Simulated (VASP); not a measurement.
Al4B3Sb, 8 atoms in the cell. The typed cell holds 8 atoms: a = 5.320 Å, b = 5.320 Å, c = 5.320 Å, α = 109.47°, β = 109.47°, γ = 109.47°. The cell was generated, and may not be a known phase.

- Program: VASP 6.6.1
- Task: single point
- Functional: PBE
- Potentials or basis: VASP PAW PBE potentials, release 64 (Al, B, Sb)
- Cutoff: 500 eV
- k mesh: 4 × 4 × 4
- Occupations: gaussian, width 0.2 eV
- Spin: no spin polarisation
- Dipole correction: no
- Further INCAR settings: ALGO = Normal; EDIFF = 1e-06; NBANDS = 23

Potentials or basis: VASP PAW PBE potentials, release 64 (Al, B, Sb).

The run is started by

```console
$ cat potpaw_PBE.64/Al/POTCAR potpaw_PBE.64/B/POTCAR potpaw_PBE.64/Sb/POTCAR > POTCAR
$ mpirun -np 1 vasp_std > vasp.out
```

Hardware: 1 thread of Intel Xeon 8481C, on a shared host.

How long does it take, and how much memory?

Run time: 15 s on 1 thread of Intel Xeon 8481C, with other jobs on the host, peak memory 0.24 GiB. Counts: scf iterations 12, k points 8.
